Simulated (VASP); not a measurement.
# CdF2 in VASP: single point with PBE0

Aim: the single point of CdF2 with PBE0.

Everything below comes from runs of VASP 6.6.1. Logs are shortened: lines on timing, memory, paths and dates and some standing lists are left out, and cuts for length are marked.

### Step 1. The cell of the first run

The cell holds a slab with vacuum, 3 atoms: a = 3.504 Å, b = 3.504 Å, c = 28.255 Å, α = 90.00°, β = 90.00°, γ = 120.00°.

### Step 2. Single point, PBE0

POSCAR reads:

```
CdF2
1.0
    3.5041806300      0.0000000000      0.0000000000
   -1.7520903150      3.0347094450      0.0000000000
    0.0000000000      0.0000000000     28.2548392816
Cd F
1 2
Direct
    0.0000000000      0.0000000000      0.3185295061
    0.3333333333      0.6666666667      0.3531646057
    0.6666666667      0.3333333333      0.2838944065
```

INCAR.step1 reads:

```
SYSTEM = CdF2
PREC     = Accurate       ! precision mode
ENCUT    = 520            ! plane-wave cutoff, eV
EDIFF    = 1E-5           ! SCF threshold, eV
ISMEAR   = 0              ! smearing method
SIGMA    = 0.01           ! smearing width, eV
LREAL    = .FALSE.        ! projectors in reciprocal space
LASPH    = .TRUE.         ! aspherical terms in the spheres
NELM     = 60             ! most SCF steps
ALGO     = Normal         ! electronic algorithm
ISIF     = 2              ! what is computed and relaxed
LWAVE    = .TRUE.         ! write WAVECAR
LDIPOL   = .TRUE.       
IDIPOL   = 3            
DIPOL    = 0.5 0.5 0.319
GGA      = PE             ! functional
NBANDS   = 20             ! bands
```

INCAR.step2 reads:

```
SYSTEM = CdF2
PREC     = Accurate       ! precision mode
ENCUT    = 520            ! plane-wave cutoff, eV
EDIFF    = 1E-6           ! SCF threshold, eV
ISMEAR   = 0              ! smearing method
SIGMA    = 0.01           ! smearing width, eV
LREAL    = .FALSE.        ! projectors in reciprocal space
LASPH    = .TRUE.         ! aspherical terms in the spheres
NELM     = 60             ! most SCF steps
ALGO     = Normal         ! electronic algorithm
ISIF     = 2              ! what is computed and relaxed
LWAVE    = .FALSE.        ! write WAVECAR
LCHARG   = .TRUE.         ! write CHGCAR
LDIPOL   = .TRUE.       
IDIPOL   = 3            
DIPOL    = 0.5 0.5 0.319
GGA      = PE             ! functional
LHFCALC  = .TRUE.         ! exact exchange
AEXX     = 0.25           ! exact-exchange fraction
PRECFOCK = Normal       
LELF     = .TRUE.         ! ELF
LVHAR    = .TRUE.       
LVACPOTAV= .TRUE.       
ISTART   = 1            
NBANDS   = 20             ! bands
```

KPOINTS reads:

```
Automatic mesh
0
G
  6 6 1
  0 0 0
```

Potentials or basis: VASP PAW PBE potentials, release 64 (Cd, F).

Started as:

```
cat potpaw_PBE.64/Cd/POTCAR potpaw_PBE.64/F/POTCAR > POTCAR
cp INCAR.step1 INCAR
mpirun -np 1 vasp_std > vasp.out
cp INCAR.step2 INCAR
mpirun -np 1 vasp_std > vasp.out
```

OUTCAR:

```text
SYSTEM = CdF2
   PREC = Accurate
   ENCUT = 520
   EDIFF = 1E-6
   ISMEAR = 0
   LREAL = .FALSE.
   LASPH = .TRUE.
   NELM = 60
   ISIF = 2
   GGA = PE
   LHFCALC = .TRUE.
   AEXX = 0.25
   PRECFOCK = Normal
   ISTART = 1

 ion  position               nearest neighbor table
   1  0.000  0.000  0.319-   2 2.25   3 2.25   2 2.25   3 2.25   3 2.25   2 2.25
   2  0.333  0.667  0.353-   1 2.25   1 2.25   1 2.25
   3  0.667  0.333  0.284-   1 2.25   1 2.25   1 2.25

  LATTYP: Found a hexagonal cell.
 ALAT       =     3.5041806300
 C/A-ratio  =     8.0631800312

  Lattice vectors:

 A1 = (   3.5041806300,   0.0000000000,   0.0000000000)
 A2 = (  -1.7520903150,   3.0347094450,   0.0000000000)
 A3 = (   0.0000000000,   0.0000000000,  28.2548392816)

Analysis of symmetry for initial positions (statically):
=====================================================================
 Subroutine PRICEL returns:
 Original cell was already a primitive cell.

 Routine SETGRP: Setting up the symmetry group for a
 hexagonal supercell.

 Subroutine GETGRP returns: Found 12 space group operations
 (whereof  6 operations were pure point group operations)
 out of a pool of 24 trial point group operations.

The static configuration has the point symmetry C_3v.
 The point group associated with its full space group is D_3d.

Analysis of symmetry for dynamics (positions and initial velocities):
=====================================================================
 Subroutine PRICEL returns:
 Original cell was already a primitive cell.

 Routine SETGRP: Setting up the symmetry group for a
 hexagonal supercell.

 Subroutine GETGRP returns: Found 12 space group operations
 (whereof  6 operations were pure point group operations)
 out of a pool of 24 trial point group operations.

The dynamic configuration has the point symmetry C_3v.
 The point group associated with its full space group is D_3d.

 Subroutine INISYM returns: Found 12 space group operations
 (whereof  6 operations are pure point group operations),
 and found     1 'primitive' translations

----------------------------------------------------------------------------------------

                                     Primitive cell

  volume of cell :     300.4668

  direct lattice vectors                    reciprocal lattice vectors
     3.504180630  0.000000000  0.000000000     0.285373417  0.164760419  0.000000000
    -1.752090315  3.034709445  0.000000000     0.000000000  0.329520838  0.000000000
     0.000000000  0.000000000 28.254839282     0.000000000  0.000000000  0.035392167

  length of vectors
     3.504180630  3.504180630 28.254839282     0.329520838  0.329520838  0.035392167

  position of ions in fractional coordinates (direct lattice)
     0.000000000  0.000000000  0.318529506
     0.333333333  0.666666667  0.353164606
     0.666666667  0.333333333  0.283894406

  ion indices of the primitive-cell ions
   primitive index   ion index
                 1           1
                 2           2
                 3           3

----------------------------------------------------------------------------------------

 KPOINTS: Automatic mesh

Automatic generation of k-mesh.
 Grid dimensions read from file:
 generate k-points for:    6    6    1

 Generating k-lattice:

  Cartesian coordinates                     Fractional coordinates (reciprocal lattice)
     0.047562236  0.027460070  0.000000000     0.166666667  0.000000000  0.000000000
     0.000000000  0.054920140  0.000000000     0.000000000  0.166666667  0.000000000
     0.000000000  0.000000000  0.035392167     0.000000000  0.000000000  1.000000000

  Length of vectors
     0.054920140  0.054920140  0.035392167

  Shift w.r.t. Gamma in fractional coordinates (k-lattice)
     0.000000000  0.000000000  0.000000000

 Subroutine IBZKPT returns following result:
 ===========================================

 Found      7 irreducible k-points:

 Following reciprocal coordinates:
            Coordinates               Weight
  0.000000  0.000000  0.000000      1.000000
  0.166667  0.000000  0.000000      6.000000
  0.333333 -0.000000  0.000000      6.000000
  0.500000  0.000000  0.000000      3.000000
  0.166667  0.166667  0.000000      6.000000
  0.333333  0.166667  0.000000     12.000000
  0.333333  0.333333  0.000000      2.000000
   k-points           NKPTS =      7   k-points in BZ     NKDIM =     36   number of bands    NBANDS=     20
   number of dos      NEDOS =    301   number of ions     NIONS =      3
   total plane-waves  NPLWV = 164640
   dimension x,y,z NGX =    28 NGY =   28 NGZ =  210
   dimension x,y,z NGXF=    56 NGYF=   56 NGZF=  420
   ions per type =               1   2
   NGX,Y,Z   is equivalent  to a cutoff of  13.28, 13.28, 12.36 a.u.
   NGXF,Y,Z  is equivalent  to a cutoff of  26.57, 26.57, 24.71 a.u.
 SYSTEM =  CdF2
   PREC   = accura    normal or accurate (medium, high low for compatibility)
   ISTART =      1    job   : 0-new  1-cont  2-samecut
   ICHARG =      0    charge: 1-file 2-atom 10-const
   ISPIN  =      1    spin polarized calculation?
   LNONCOLLINEAR =      F non collinear calculations
   LSORBIT =      F    spin-orbit coupling
   LASPH  =      T    aspherical Exc in radial PAW
   ENCUT  =  520.0 eV  38.22 Ry    6.18 a.u.   6.52  6.52 52.54*2*pi/ulx,y,z
   NELM   =     60;   NELMIN=  2; NELMDL=  0     # of ELM steps
   EDIFF  = 0.1E-05   stopping-criterion for ELM
   LREAL  =      F    real-space projection
   EDIFFG = 0.1E-04   stopping-criterion for IOM
   NSW    =      0    number of steps for IOM
   IBRION =     -1    ionic relax: 0-MD 1-quasi-New 2-CG
   NFREE  =      0    steps in history (QN), initial steepest desc. (CG)
   ISIF   =      2    stress and relaxation
   ISYM   =      3    0-nonsym 1-usesym 2-fastsym
   POTIM  = 0.5000    time-step for ionic-motion
   TEBEG  =    0.0;   TEEND  =   0.0 temperature during run
   PSTRESS=    0.0 pullay stress
   NELECT =      26.0000    total number of electrons
   NUPDOWN=      -1.0000    fix difference up-down
   EMIN   =  10.00;   EMAX   =-10.00  energy-range for DOS
   EFERMI =   0.00;   METHOD = LEGACY
   ISMEAR =     0;   SIGMA  =   0.01  broadening in eV -4-tet -1-fermi 0-gaus
   EFERMI_NEDOS =   21; number of points for ismear=-14 and -15
   IALGO  =     38    algorithm
   IMIX   =      1    mixing-type and parameters
     AMIX     =   0.40;   BMIX     =  1.00
     AMIX_MAG =   1.60;   BMIX_MAG =  1.00
  volume/ion in A,a.u.               =     100.16       675.88
  Fermi-wavevector in a.u.,A,eV,Ry     =   0.724103  1.368357  7.133881  0.524325
  Thomas-Fermi vector in A             =   1.814488
   LORBIT       =      0    0 simple, 1 ext, 2 COOP (PROOUT), +10 PAW based schemes
   GGA     = PE    functional components
   LHFCALC =     T    Hartree Fock is set to
   PRECFOCK=normal    Normal, Fast or Accurate (Low or Medium for compatibility)
   ENCUT4O =  -1.0   cutoff for four orbital integrals eV
   NKREDX  =     1    reduce k-point grid by
   NKREDY  =     1    reduce k-point grid by
   NKREDZ  =     1    reduce k-point grid by
   AEXX    =    0.2500 exact exchange contribution
   HFSCREEN=    0.0000 screening length (either q_TF or 0.3 A-1)
   HFSCREENC=   0.0000 screening length for correlation (either q_TF or 0.3 A-1)
   ENCUTFOCK=  -1.0 apply spherical cutoff to Coloumb kernel
   IVDW    =     0    specifies the selected vdW correction
   LEPSILON=     F    determine dielectric tensor
   LRPA    =     F    only Hartree local field effects (RPA)
 non-spin polarized calculation
 Gauss-broadening in eV      SIGMA  =   0.01
  energy-cutoff  :      520.00
  volume of cell :      300.47
 maximum number of plane-waves:      8205
 NGX is ok and might be reduce to    28
  NGX = 20; NGY = 20; NGZ =162

 number of electron      25.9999990 magnetization

 dipolmoment           0.000000      0.000000     -0.000002 electrons x Angstroem

 Free energy of the ion-electron system (eV)
  ---------------------------------------------------
  ext. energy  EPLUGINS =         0.00000000
  ---------------------------------------------------
  free energy    TOTEN  =       -14.81290748 eV

  energy without entropy =      -14.81290748  energy(sigma->0) =      -14.81290748

 E-fermi :  -9.5765     XC(G=0):  -1.4613

 val. band max:       -9.6227430746   @ k =   0.0000   0.0000   0.0000
 cond. band min:      -2.8983940468   @ k =   0.0000   0.0000   0.0000
 fundamental gap:      6.7243490279
 Fermi energy:        -9.5764584141

 k-point     1 :       0.0000    0.0000    0.0000
  band No.  band energies     occupation
      1     -31.6865      2.00000
      2     -31.1549      2.00000
      3     -15.6691      2.00000
      4     -15.6691      2.00000
      5     -15.1152      2.00000
      6     -14.4497      2.00000
[... 12 lines left out ...]
     19       1.8232      0.00000
     20       1.9807      0.00000

 k-point     2 :       0.1667    0.0000    0.0000
  band No.  band energies     occupation
      1     -31.6235      2.00000
      2     -31.1854      2.00000
      3     -15.5375      2.00000
      4     -15.4856      2.00000
      5     -14.9990      2.00000
      6     -14.5481      2.00000
[... 12 lines left out ...]
     19       2.3067      0.00000
     20       2.4135      0.00000

 k-point     3 :       0.3333   -0.0000    0.0000
  band No.  band energies     occupation
      1     -31.4838      2.00000
      2     -31.2578      2.00000
      3     -15.3209      2.00000
      4     -15.1843      2.00000
      5     -14.7579      2.00000
      6     -14.5774      2.00000
[... 12 lines left out ...]
     19       3.6226      0.00000
     20       3.6928      0.00000

 k-point     4 :       0.5000    0.0000    0.0000
  band No.  band energies     occupation
      1     -31.3738      2.00000
      2     -31.3327      2.00000
      3     -15.2647      2.00000
      4     -15.2449      2.00000
      5     -14.5318      2.00000
      6     -14.3357      2.00000
[... 12 lines left out ...]
     19       4.8775      0.00000
     20       5.0746      0.00000

 k-point     5 :       0.1667    0.1667    0.0000
  band No.  band energies     occupation
      1     -31.5235      2.00000
      2     -31.2353      2.00000
      3     -15.3482      2.00000
      4     -15.1713      2.00000
      5     -14.8604      2.00000
      6     -14.6733      2.00000
[... 12 lines left out ...]
     19       3.2360      0.00000
     20       3.2620      0.00000

 k-point     6 :       0.3333    0.1667    0.0000
  band No.  band energies     occupation
      1     -31.4020      2.00000
      2     -31.3044      2.00000
      3     -15.1983      2.00000
      4     -15.0464      2.00000
      5     -14.6369      2.00000
      6     -14.5493      2.00000
[... 12 lines left out ...]
     19       4.3564      0.00000
     20       4.9189      0.00000

 k-point     7 :       0.3333    0.3333    0.0000
  band No.  band energies     occupation
      1     -31.3442      2.00000
      2     -31.3442      2.00000
      3     -14.9886      2.00000
      4     -14.9886      2.00000
      5     -14.5563      2.00000
      6     -14.5563      2.00000
[... 12 lines left out ...]
     19       5.9723      0.00000
     20       6.0332      0.00000

------------------------ aborting loop because EDIFF is reached ----------------------------------------

 vacuum level on the upper side and lower side of the slab       (xc-potential included)        -0.249        -0.249

  FORCE on cell =-STRESS in cart. coord.  units (eV):
  Direction    XX          YY          ZZ          XY          YZ          ZX
  --------------------------------------------------------------------------------------
  -------------------------------------------------------------------------------------
  Total        0.6241383      0.6241383      0.1095459      0.0000000     -0.0000000      0.0000000
  in kB        3.3280892      3.3280892      0.5841308      0.0000000     -0.0000000      0.0000000
  external PRESSURE =       2.4134364 kB  Pullay stress =       0.0000000 kB

 VOLUME and BASIS-vectors are now :
 -----------------------------------------------------------------------------
  energy-cutoff  :      520.00
  volume of cell :      300.47
      direct lattice vectors                 reciprocal lattice vectors
     3.504180630  0.000000000  0.000000000     0.285373417  0.164760419  0.000000000
    -1.752090315  3.034709445  0.000000000     0.000000000  0.329520838  0.000000000
     0.000000000  0.000000000 28.254839282     0.000000000  0.000000000  0.035392167

 POSITION                                       TOTAL-FORCE (eV/Angst)
 -----------------------------------------------------------------------------------
      0.00000      0.00000      9.00000        -0.000000      0.000000      0.000000
     -0.00000      2.02314      9.97861         0.000000     -0.000000      0.085538
      1.75209      1.01157      8.02139        -0.000000      0.000000     -0.085538
 -----------------------------------------------------------------------------------
    total drift:                                0.000000      0.000000     -0.000442

  FREE ENERGIE OF THE ION-ELECTRON SYSTEM (eV)
  ---------------------------------------------------
  free  energy   TOTEN  =       -14.8129074766 eV

  energy  without entropy=      -14.8129074766  energy(sigma->0) =      -14.81290748

 vacuum level on the upper side and lower side of the slab         0.949         0.949
```

Wall time 40 min (1 thread of Intel Xeon 8259CL, shared host); peak memory 0.49 GiB.

Results:

```yaml
Free_energy: -14.8129 eV
Largest_force: 0.086 eV/Å
Band_gap_on_the_k_mesh: 6.72 eV
Ionisation_potential_of_the_upper_face: 10.57 eV
```

Forces in eV/Å, atoms in the order of the input:
```
Cd   0.000  0.000  0.000
F    0.000  0.000  0.086
F    0.000  0.000 -0.086
```

Levels at points of the mesh, in eV from the valence-band top:
| k point | band 11 | band 12 | band 13 | band 14 | band 15 | band 16 |
| --- | --- | --- | --- | --- | --- | --- |
| (0.00, 0.00, 0.00) | -1.06 | 0.00 | 0.00 | 6.72 | 9.77 | 10.41 |
| (0.50, 0.00, 0.00) | -1.27 | -0.46 | -0.02 | 10.75 | 12.29 | 13.26 |

Caveat: the PAW data sets were made with another functional, which shifts forces and pressure a little.
